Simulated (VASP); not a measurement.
# Ti3H in VASP: relaxation of the atoms with PBE

Aim: the relaxation of the atoms of Ti3H with PBE.

All numbers are computed with VASP 6.6.1; they aren't measurements. Logs are shortened: lines on timing, memory, paths and dates and some standing lists are left out, and cuts for length are marked.

### 1 The cell of the first run

The cell holds a slab with vacuum, 4 atoms: a = 2.908 Å, b = 2.908 Å, c = 19.306 Å, α = 90.00°, β = 90.00°, γ = 90.00°.

### 2 Relaxation of the atoms, PBE

INCAR

```
SYSTEM = Ti3H
PREC = Accurate
ENCUT = 520
EDIFF = 1E-6
ISMEAR = 0
SIGMA = 0.1
LREAL = .False.
LASPH = .True.
NELM = 100
ALGO = Normal
ISIF = 2
LWAVE = .False.
LCHARG = .False.
LDIPOL = .True.
IDIPOL = 3
DIPOL = 0.5 0.5 0.351
GGA = PE
IBRION = 2
NSW = 36
EDIFFG = -0.025
```

KPOINTS

```
regular mesh
0
Gamma
  9 9 1
  0 0 0
```

POSCAR

```
Ti3H
1.0
    2.9075446922      0.0000000000      0.0000000000
    0.0000000000      2.9075446922      0.0000000000
    0.0000000000      0.0000000000     19.3059825228
Ti H
3 1
Selective dynamics
Direct
    0.5000000000      0.5000000000      0.2071896623  F F F
    0.0000000000      0.0000000000      0.3057583538  F F F
    0.5000000000      0.5000000000      0.4043297208  F F F
    0.6666666667      0.6666666667      0.4879341801  F F T
```

Potentials or basis: VASP PAW PBE potentials, release 64 (Ti_sv, H).

Launch:

```console
$ cat potpaw_PBE.64/Ti_sv/POTCAR potpaw_PBE.64/H/POTCAR > POTCAR
$ mpirun -np 1 vasp_std > vasp.out
```

OUTCAR:

```text
SYSTEM = Ti3H
   PREC = Accurate
   ENCUT = 520
   EDIFF = 1E-6
   ISMEAR = 0
   LREAL = .False.
   LASPH = .True.
   NELM = 100
   ISIF = 2
   GGA = PE
   IBRION = 2
   NSW = 36
   EDIFFG = -0.025

 ion  position               nearest neighbor table
   1  0.500  0.500  0.207-   2 2.80   2 2.80   2 2.80   2 2.80
   2  0.000  0.000  0.306-   1 2.80   1 2.80   1 2.80   1 2.80   3 2.80   3 2.80   3 2.80   3 2.80

   3  0.500  0.500  0.404-   4 1.75   2 2.80   2 2.80   2 2.80   2 2.80
   4  0.667  0.667  0.488-   3 1.75

  LATTYP: Found a simple tetragonal cell.
 ALAT       =     2.9075446922
 C/A-ratio  =     6.6399607114

  Lattice vectors:

 A1 = (   2.9075446922,   0.0000000000,   0.0000000000)
 A2 = (   0.0000000000,   2.9075446922,   0.0000000000)
 A3 = (   0.0000000000,   0.0000000000,  19.3059825228)

Analysis of symmetry for initial positions (statically):
=====================================================================
 Subroutine PRICEL returns:
 Original cell was already a primitive cell.

 Routine SETGRP: Setting up the symmetry group for a
 simple tetragonal supercell.

 Subroutine GETGRP returns: Found  2 space group operations
 (whereof  2 operations were pure point group operations)
 out of a pool of 16 trial point group operations.

The static configuration has the point symmetry C_1h.

Analysis of symmetry for dynamics (positions and initial velocities):
=====================================================================
 Subroutine PRICEL returns:
 Original cell was already a primitive cell.

 Routine SETGRP: Setting up the symmetry group for a
 simple tetragonal supercell.

 Subroutine GETGRP returns: Found  2 space group operations
 (whereof  2 operations were pure point group operations)
 out of a pool of 16 trial point group operations.

The dynamic configuration has the point symmetry C_1h.

Analysis of constrained symmetry for selective dynamics:
=====================================================================
 Subroutine PRICEL returns:
 Original cell was already a primitive cell.

 Routine SETGRP: Setting up the symmetry group for a
 simple tetragonal supercell.

 Subroutine GETGRP returns: Found  2 space group operations
 (whereof  2 operations were pure point group operations)
 out of a pool of 16 trial point group operations.

The constrained configuration has the point symmetry C_1h.

 Subroutine INISYM returns: Found  2 space group operations
 (whereof  2 operations are pure point group operations),
 and found     1 'primitive' translations

----------------------------------------------------------------------------------------

                                     Primitive cell

  volume of cell :     163.2092

  direct lattice vectors                    reciprocal lattice vectors
     2.907544692  0.000000000  0.000000000     0.343932804  0.000000000  0.000000000
     0.000000000  2.907544692  0.000000000     0.000000000  0.343932804  0.000000000
     0.000000000  0.000000000 19.305982523     0.000000000  0.000000000  0.051797416

  length of vectors
     2.907544692  2.907544692 19.305982523     0.343932804  0.343932804  0.051797416

  position of ions in fractional coordinates (direct lattice)
     0.500000000  0.500000000  0.207189662
     0.000000000  0.000000000  0.305758354
     0.500000000  0.500000000  0.404329721
     0.666666667  0.666666667  0.487934180

  ion indices of the primitive-cell ions
   primitive index   ion index
                 1           1
                 2           2
                 3           3
                 4           4

----------------------------------------------------------------------------------------

 KPOINTS: regular mesh

Automatic generation of k-mesh.
 Grid dimensions read from file:
 generate k-points for:    9    9    1

 Generating k-lattice:

  Cartesian coordinates                     Fractional coordinates (reciprocal lattice)
     0.038214756  0.000000000  0.000000000     0.111111111  0.000000000  0.000000000
     0.000000000  0.038214756  0.000000000     0.000000000  0.111111111  0.000000000
     0.000000000  0.000000000  0.051797416     0.000000000  0.000000000  1.000000000

  Length of vectors
     0.038214756  0.038214756  0.051797416

  Shift w.r.t. Gamma in fractional coordinates (k-lattice)
     0.000000000  0.000000000  0.000000000

 Subroutine IBZKPT returns following result:
 ===========================================

 Found     25 irreducible k-points:

 Following reciprocal coordinates:
            Coordinates               Weight
  0.000000  0.000000  0.000000      1.000000
  0.111111  0.000000  0.000000      4.000000
  0.222222  0.000000  0.000000      4.000000
  0.333333  0.000000  0.000000      4.000000
  0.444444  0.000000  0.000000      4.000000
  0.111111  0.111111  0.000000      2.000000
[... 16 lines left out ...]
 -0.333333  0.444444  0.000000      4.000000
  0.444444  0.444444  0.000000      2.000000
   k-points           NKPTS =     25   k-points in BZ     NKDIM =     25   number of bands    NBANDS=     22
   number of dos      NEDOS =    301   number of ions     NIONS =      4
   total plane-waves  NPLWV =  82944
   dimension x,y,z NGX =    24 NGY =   24 NGZ =  144
   dimension x,y,z NGXF=    48 NGYF=   48 NGZF=  288
   ions per type =               3   1
   NGX,Y,Z   is equivalent  to a cutoff of  13.72, 13.72, 12.40 a.u.
   NGXF,Y,Z  is equivalent  to a cutoff of  27.45, 27.45, 24.80 a.u.
 SYSTEM =  Ti3H
   PREC   = accura    normal or accurate (medium, high low for compatibility)
   ISTART =      0    job   : 0-new  1-cont  2-samecut
   ICHARG =      2    charge: 1-file 2-atom 10-const
   ISPIN  =      1    spin polarized calculation?
   LNONCOLLINEAR =      F non collinear calculations
   LSORBIT =      F    spin-orbit coupling
   LASPH  =      T    aspherical Exc in radial PAW
   ENCUT  =  520.0 eV  38.22 Ry    6.18 a.u.   5.41  5.41 35.90*2*pi/ulx,y,z
   NELM   =    100;   NELMIN=  2; NELMDL= -5     # of ELM steps
   EDIFF  = 0.1E-05   stopping-criterion for ELM
   LREAL  =      F    real-space projection
   EDIFFG = -.3E-01   stopping-criterion for IOM
   NSW    =     36    number of steps for IOM
   IBRION =      2    ionic relax: 0-MD 1-quasi-New 2-CG
   NFREE  =      1    steps in history (QN), initial steepest desc. (CG)
   ISIF   =      2    stress and relaxation
   ISYM   =      2    0-nonsym 1-usesym 2-fastsym
   POTIM  = 0.5000    time-step for ionic-motion
   TEBEG  =    0.0;   TEEND  =   0.0 temperature during run
   PSTRESS=    0.0 pullay stress
   NELECT =      37.0000    total number of electrons
   NUPDOWN=      -1.0000    fix difference up-down
   EMIN   =  10.00;   EMAX   =-10.00  energy-range for DOS
   EFERMI =   0.00;   METHOD = LEGACY
   ISMEAR =     0;   SIGMA  =   0.10  broadening in eV -4-tet -1-fermi 0-gaus
   EFERMI_NEDOS =   21; number of points for ismear=-14 and -15
   IALGO  =     38    algorithm
   IMIX   =      4    mixing-type and parameters
     AMIX     =   0.40;   BMIX     =  1.00
     AMIX_MAG =   1.60;   BMIX_MAG =  1.00
  volume/ion in A,a.u.               =      40.80       275.35
  Fermi-wavevector in a.u.,A,eV,Ry     =   0.998222  1.886366 13.557489  0.996447
  Thomas-Fermi vector in A             =   2.130431
   LORBIT       =      0    0 simple, 1 ext, 2 COOP (PROOUT), +10 PAW based schemes
   GGA     = PE    functional components
   LHFCALC =     F    Hartree Fock is set to
   AEXX    =    0.0000 exact exchange contribution
   IVDW    =     0    specifies the selected vdW correction
   LEPSILON=     F    determine dielectric tensor
   LRPA    =     F    only Hartree local field effects (RPA)
 conjugate gradient relaxation of ions
 non-spin polarized calculation
 Gauss-broadening in eV      SIGMA  =   0.10
  energy-cutoff  :      520.00
  volume of cell :      163.21
 maximum number of plane-waves:      4439
 NGX is ok and might be reduce to    24

 dipolmoment           0.000000      0.000000     -0.127440 electrons x Angstroem

--------------------------------------- Ionic step        1  -------------------------------------------

 number of electron      37.0000014 magnetization

 Free energy of the ion-electron system (eV)
  ---------------------------------------------------
  ext. energy  EPLUGINS =         0.00000000
  ---------------------------------------------------
  free energy    TOTEN  =       -24.82418636 eV

  energy without entropy =      -24.79011785  energy(sigma->0) =      -24.80715210

------------------------ aborting loop because EDIFF is reached ----------------------------------------

  FORCE on cell =-STRESS in cart. coord.  units (eV):
  Direction    XX          YY          ZZ          XY          YZ          ZX
  --------------------------------------------------------------------------------------
  -------------------------------------------------------------------------------------
  Total       -0.6554922     -0.6554922      0.8441723     -0.1755899      0.7655344      0.7655401
  in kB       -6.4347757     -6.4347757      8.2869931     -1.7237150      7.5150272      7.5150840
  external PRESSURE =      -1.5275194 kB  Pullay stress =       0.0000000 kB
[... 61 lines left out ...]
  energy  without entropy=      -24.7903910796  energy(sigma->0) =      -24.80742053

--------------------------------------- Ionic step        3  -------------------------------------------

 number of electron      37.0000014 magnetization

 dipolmoment           0.000000      0.000000      0.118058 electrons x Angstroem

 Free energy of the ion-electron system (eV)
  ---------------------------------------------------
  ext. energy  EPLUGINS =         0.00000000
  ---------------------------------------------------
  free energy    TOTEN  =       -24.82462142 eV

  energy without entropy =      -24.79059258  energy(sigma->0) =      -24.80760700

 E-fermi :  -0.6795     XC(G=0):  -4.8327

 val. band max:       -0.6895927425   @ k =   0.3333   0.0000   0.0000
 cond. band min:      -0.6517674958   @ k =   0.1111   0.0000   0.0000
 fundamental gap:      0.0378252467
 Fermi energy:        -0.6795076305

 k-point     1 :       0.0000    0.0000    0.0000
  band No.  band energies     occupation
      1     -57.4852      2.00000
      2     -57.3620      2.00000
      3     -57.0347      2.00000
      4     -33.9125      2.00000
      5     -33.6639      2.00000
      6     -33.5281      2.00000
[... 574 lines left out ...]
      6     -33.7758      2.00000
[... 14 lines left out ...]
     21       1.4304      0.00000
     22       1.5336      0.00000

 [... further k-points ...]

------------------------ aborting loop because EDIFF is reached ----------------------------------------

 vacuum level on the upper side and lower side of the slab       (xc-potential included)         1.210        -1.339

  FORCE on cell =-STRESS in cart. coord.  units (eV):
  Direction    XX          YY          ZZ          XY          YZ          ZX
  --------------------------------------------------------------------------------------
  -------------------------------------------------------------------------------------
  Total       -0.6391549     -0.6391549      0.9851384     -0.1686279      0.7984264      0.7984325
  in kB       -6.2743968     -6.2743968      9.6708162     -1.6553712      7.8379190      7.8379784
  external PRESSURE =      -0.9593258 kB  Pullay stress =       0.0000000 kB

 VOLUME and BASIS-vectors are now :
 -----------------------------------------------------------------------------
  energy-cutoff  :      520.00
  volume of cell :      163.21
      direct lattice vectors                 reciprocal lattice vectors
     2.907544692  0.000000000  0.000000000     0.343932804  0.000000000  0.000000000
     0.000000000  2.907544692  0.000000000     0.000000000  0.343932804  0.000000000
     0.000000000  0.000000000 19.305982523     0.000000000  0.000000000  0.051797416
[... 10 lines left out ...]
  FREE ENERGIE OF THE ION-ELECTRON SYSTEM (eV)
  ---------------------------------------------------
  free  energy   TOTEN  =       -24.8246214246 eV

  energy  without entropy=      -24.7905925794  energy(sigma->0) =      -24.80760700

 reached required accuracy - stopping structural energy minimisation

 vacuum level on the upper side and lower side of the slab         5.562         2.919
```

It took 3.7 min on 1 thread of Intel Xeon (Emerald Rapids), shared host; peak memory 0.32 GiB.

What came out:

| Property | Result |
| --- | --- |
| Free energy | -24.8246 eV |
| Energy gained by relaxing | 0.1 meV/atom |
| Ionic steps | 3 |
| Band gap on the k mesh | zero (an odd number of electrons rules out a gap without spin polarisation) |

Step by step:
```tsv
step	energy change (eV)	largest force on free atoms (eV/Å)	pressure (GPa)
1	0.0000	0.0818	-0.15
2	-0.0003	0.0515	-0.14
3	-0.0004	0.0001	-0.10
```

Final structure:
```
Ti H
1.0
     2.90754    0.00000    0.00000
     0.00000    2.90754    0.00000
     0.00000    0.00000   19.30598
Ti H
3 1
Cartesian
  1.4538 1.4538 4.0000
  0.0000 0.0000 5.9030
  1.4538 1.4538 7.8060
  1.9384 1.9384 9.4094
```

Levels at points of the mesh, in eV from the Fermi level:
| k point | band 16 | band 17 | band 18 | band 19 | band 20 | band 21 | band 22 |
| --- | --- | --- | --- | --- | --- | --- | --- |
| (0.00, 0.00, 0.00) | -1.97 | -1.59 | -0.56 | -0.01 | 0.80 | 1.13 | 1.14 |

The gap in the log of VASP goes by the Fermi energy; the results here count the filled bands.